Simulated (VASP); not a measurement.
# Re (R-3m) in VASP: single point with PBEsol

Aim: the single point of Re with PBEsol.

All numbers are computed with VASP 6.6.1; they aren't measurements. Logs are shortened: lines on timing, memory, paths and dates and some standing lists are left out, and cuts for length are marked.

## 1. The cell of the first run

The structure is trigonal, space group R-3m (No. 166). The conventional cell has a = 6.351 Å, b = 6.351 Å, c = 16.246 Å, α = 90.00°, β = 90.00°, γ = 120.00°. Re (site symmetry m) has 6 Re at 2.16 to 2.33 Å within 2.9 Å. Within 3.0 Å of Re (site symmetry m) lie 7 Re at 2.31 to 2.60 Å.

## 2. Single point, PBEsol

Input file INCAR:

```
PREC = Accurate
ENCUT = 560
EDIFF = 1E-6
ISMEAR = 0
SIGMA = 0.1
LREAL = F
LASPH = T
NELM = 120
ALGO = Normal
ISIF = 2
LWAVE = F
LCHARG = F
GGA = PS
NBANDS = 102
GGA_COMPAT = F
```

Input file KPOINTS:

```
regular mesh
0
Gamma
  6 6 6
```

Input file POSCAR:

```
Re
1.0
    3.1754610701      1.8333533036      5.4154381741
   -3.1754610701      1.8333533036      5.4154381741
    0.0000000000     -3.6667066072      5.4154381741
Re
12
Direct
    0.0101900000      0.6536100000      0.0101900000
    0.0101900000      0.0101900000      0.6536100000
    0.6536100000      0.0101900000      0.0101900000
    0.9898100000      0.3463900000      0.9898100000
    0.3463900000      0.9898100000      0.9898100000
    0.9898100000      0.9898100000      0.3463900000
    0.2211800000      0.6306000000      0.2211800000
    0.2211800000      0.2211800000      0.6306000000
    0.6306000000      0.2211800000      0.2211800000
    0.7788200000      0.3694000000      0.7788200000
    0.3694000000      0.7788200000      0.7788200000
    0.7788200000      0.7788200000      0.3694000000
```

Potentials or basis: VASP PAW PBE potentials, release 64 (Re_sv_GW).

Launch:

```console
$ cat potpaw_PBE.64/Re_sv_GW/POTCAR > POTCAR
$ mpirun -np 1 vasp_std > vasp.out
```

OUTCAR:

```text
PREC = Accurate
   ENCUT = 560
   EDIFF = 1E-6
   ISMEAR = 0
   LREAL = F
   LASPH = T
   NELM = 120
   ISIF = 2
   GGA = PS

 ion  position               nearest neighbor table
   1  0.010  0.654  0.010-   4 2.16   2 2.26   3 2.26   7 2.32  11 2.33  12 2.33
   2  0.010  0.010  0.654-   6 2.16   3 2.26   1 2.26   8 2.32  10 2.33  11 2.33
   3  0.654  0.010  0.010-   5 2.16   2 2.26   1 2.26   9 2.32  10 2.33  12 2.33
   4  0.990  0.346  0.990-   1 2.16   6 2.26   5 2.26  10 2.32   9 2.33   8 2.33
   5  0.346  0.990  0.990-   3 2.16   6 2.26   4 2.26  11 2.32   7 2.33   8 2.33
   6  0.990  0.990  0.346-   2 2.16   4 2.26   5 2.26  12 2.32   9 2.33   7 2.33
   7  0.221  0.631  0.221-  11 2.31  12 2.31   1 2.32   5 2.33   6 2.33   8 2.60   9 2.60
   8  0.221  0.221  0.631-  10 2.31  11 2.31   2 2.32   4 2.33   5 2.33   7 2.60   9 2.60
   9  0.631  0.221  0.221-  10 2.31  12 2.31   3 2.32   4 2.33   6 2.33   8 2.60   7 2.60
  10  0.779  0.369  0.779-   9 2.31   8 2.31   4 2.32   3 2.33   2 2.33  12 2.60  11 2.60
  11  0.369  0.779  0.779-   7 2.31   8 2.31   5 2.32   1 2.33   2 2.33  12 2.60  10 2.60
  12  0.779  0.779  0.369-   7 2.31   9 2.31   6 2.32   3 2.33   1 2.33  10 2.60  11 2.60

  LATTYP: Found a trigonal (rhomboedric) cell.
 ALAT       =     6.5400082539
 COS(alpha) =     0.5284942553

  Lattice vectors:

 A1 = (   3.1754610701,   1.8333533036,   5.4154381741)
 A2 = (  -3.1754610701,   1.8333533036,   5.4154381741)
 A3 = (   0.0000000000,  -3.6667066072,   5.4154381741)

Analysis of symmetry for initial positions (statically):
=====================================================================
 Subroutine PRICEL returns:
 Original cell was already a primitive cell.

 Routine SETGRP: Setting up the symmetry group for a
 trigonal (rhombohedral) supercell.

 Subroutine GETGRP returns: Found 12 space group operations
 (whereof 12 operations were pure point group operations)
 out of a pool of 12 trial point group operations.

The static configuration has the point symmetry D_3d.

Analysis of symmetry for dynamics (positions and initial velocities):
=====================================================================
 Subroutine PRICEL returns:
 Original cell was already a primitive cell.

 Routine SETGRP: Setting up the symmetry group for a
 trigonal (rhombohedral) supercell.

 Subroutine GETGRP returns: Found 12 space group operations
 (whereof 12 operations were pure point group operations)
 out of a pool of 12 trial point group operations.
[... 132 lines left out ...]
   NELECT =     180.0000    total number of electrons
   NUPDOWN=      -1.0000    fix difference up-down
   EMIN   =  10.00;   EMAX   =-10.00  energy-range for DOS
   EFERMI =   0.00;   METHOD = LEGACY
   ISMEAR =     0;   SIGMA  =   0.10  broadening in eV -4-tet -1-fermi 0-gaus
   EFERMI_NEDOS =   21; number of points for ismear=-14 and -15
   IALGO  =     38    algorithm
   IMIX   =      4    mixing-type and parameters
     AMIX     =   0.40;   BMIX     =  1.00
     AMIX_MAG =   1.60;   BMIX_MAG =  1.00
  volume/ion in A,a.u.               =      15.76       106.38
  Fermi-wavevector in a.u.,A,eV,Ry     =   1.610224  3.042883 35.277492  2.592823
  Thomas-Fermi vector in A             =   2.705809
   LORBIT       =      0    0 simple, 1 ext, 2 COOP (PROOUT), +10 PAW based schemes
   GGA     = PS    functional components
   LHFCALC =     F    Hartree Fock is set to
   AEXX    =    0.0000 exact exchange contribution
   IVDW    =     0    specifies the selected vdW correction
   LEPSILON=     F    determine dielectric tensor
   LRPA    =     F    only Hartree local field effects (RPA)
 non-spin polarized calculation
 Gauss-broadening in eV      SIGMA  =   0.10
  energy-cutoff  :      560.00
  volume of cell :      189.16
 maximum number of plane-waves:      5754
   NGX = 25   NGY = 25   NGZ = 25

 number of electron     180.0000013 magnetization

 Free energy of the ion-electron system (eV)
  ---------------------------------------------------
  ext. energy  EPLUGINS =         0.00000000
  ---------------------------------------------------
  free energy    TOTEN  =      -144.19803713 eV

  energy without entropy =     -144.16128042  energy(sigma->0) =     -144.17965878

 E-fermi :  11.7210     XC(G=0): -13.3285

 val. band max:       11.7000297511   @ k =   0.3333   0.3333   0.1667
 cond. band min:      11.7277811604   @ k =   0.5000   0.5000   0.1667
 fundamental gap:      0.0277514093
 Fermi energy:        11.7209833024

 k-point     1 :       0.0000    0.0000    0.0000
  band No.  band energies     occupation
      1     -68.4376      2.00000
      2     -68.1450      2.00000
      3     -68.1450      2.00000
      4     -67.9909      2.00000
      5     -67.9624      2.00000
      6     -67.9359      2.00000
[... 2509 lines left out ...]
    101      14.5633      0.00000
    102      14.6681      0.00000

 [... further k-points ...]

------------------------ aborting loop because EDIFF is reached ----------------------------------------

  FORCE on cell =-STRESS in cart. coord.  units (eV):
  Direction    XX          YY          ZZ          XY          YZ          ZX
  --------------------------------------------------------------------------------------
  -------------------------------------------------------------------------------------
  Total      123.7436330    123.7436330    150.8896181      0.0000000      0.0000000      0.0000000
  in kB     1048.0828966   1048.0828966   1278.0037586      0.0000000      0.0000000      0.0000000
  external PRESSURE =    1124.7231839 kB  Pullay stress =       0.0000000 kB

 VOLUME and BASIS-vectors are now :
 -----------------------------------------------------------------------------
  energy-cutoff  :      560.00
  volume of cell :      189.16
      direct lattice vectors                 reciprocal lattice vectors
     3.175461070  1.833353304  5.415438174     0.157457449  0.090908101  0.061552422
    -3.175461070  1.833353304  5.415438174    -0.157457449  0.090908101  0.061552422
     0.000000000 -3.666706607  5.415438174     0.000000000 -0.181816201  0.061552422

 POSITION                                       TOTAL-FORCE (eV/Angst)
 -----------------------------------------------------------------------------------
     -2.04316      1.17962      3.64995         4.890958     -2.823796     -1.375294
      0.00000     -2.35923      3.64995         0.000000      5.647592     -1.375294
      2.04316      1.17962      3.64995        -4.890958     -2.823796     -1.375294
      2.04316     -1.17962     12.59636        -4.890958      2.823796      1.375294
     -2.04316     -1.17962     12.59636         4.890958      2.823796      1.375294
      0.00000      2.35923     12.59636         0.000000     -5.647592      1.375294
     -1.30010      0.75061      5.81055         9.266060     -5.349762      2.528605
      0.00000     -1.50122      5.81055         0.000000     10.699525      2.528605
      1.30010      0.75061      5.81055        -9.266060     -5.349762      2.528605
      1.30010     -0.75061     10.43577        -9.266060      5.349762     -2.528605
     -1.30010     -0.75061     10.43577         9.266060      5.349762     -2.528605
      0.00000      1.50122     10.43577         0.000000    -10.699525     -2.528605
 -----------------------------------------------------------------------------------
    total drift:                               -0.000000      0.000000      0.000000

  FREE ENERGIE OF THE ION-ELECTRON SYSTEM (eV)
  ---------------------------------------------------
  free  energy   TOTEN  =      -144.1980371330 eV

  energy  without entropy=     -144.1612804244  energy(sigma->0) =     -144.17965878
```

stdout:

```text
POSCAR found type information on POSCAR Re
 POSCAR found :  1 types and      12 ions
 scaLAPACK will be used
 -----------------------------------------------------------------------------
|                                                                             |
|                                                                             |
|     You enforced a specific xc type in the INCAR file but a different       |
|     I HOPE YOU KNOW WHAT YOU ARE DOING!                                     |
|                                                                             |
 -----------------------------------------------------------------------------

 LDA part: xc-table for (Slater+PW92), standard interpolation
 POSCAR, INCAR and KPOINTS ok, starting setup
 FFT: planning ... GRIDC
 FFT: planning ... GRID_SOFT
 FFT: planning ... GRID
 WAVECAR not read
 entering main loop
```

Wall time 23 min (1 thread of Intel Xeon Platinum 8488C (Sapphire Rapids), shared host); peak memory 0.63 GiB.

What came out:

```yaml
Free_energy: -144.1980 eV
Pressure: 112.5 GPa
Largest_force: 10.994 eV/Å
Band_gap_on_the_k_mesh: zero (bands 90 and 91 overlap by 0.22 eV)
```

Forces on the atoms (eV/Å):
```
Re    4.891  -2.824  -1.375
Re    0.000   5.648  -1.375
Re   -4.891  -2.824  -1.375
Re   -4.891   2.824   1.375
Re    4.891   2.824   1.375
Re    0.000  -5.648   1.375
Re    9.266  -5.350   2.529
Re    0.000  10.700   2.529
Re   -9.266  -5.350   2.529
Re   -9.266   5.350  -2.529
Re    9.266   5.350  -2.529
Re    0.000 -10.700  -2.529
```

Stress tensor (GPa, compression positive):
```
104.81   0.00   0.00
  0.00 104.81   0.00
  0.00   0.00 127.80
```

Caveat: the stress differs along the axes, from 105 to 128 GPa; the PAW data sets were made with another functional, which shifts forces and pressure a little; spin-orbit coupling is left out, which moves the levels of the heavy elements.

The gap in the log of VASP goes by the Fermi energy; the results here count the filled bands.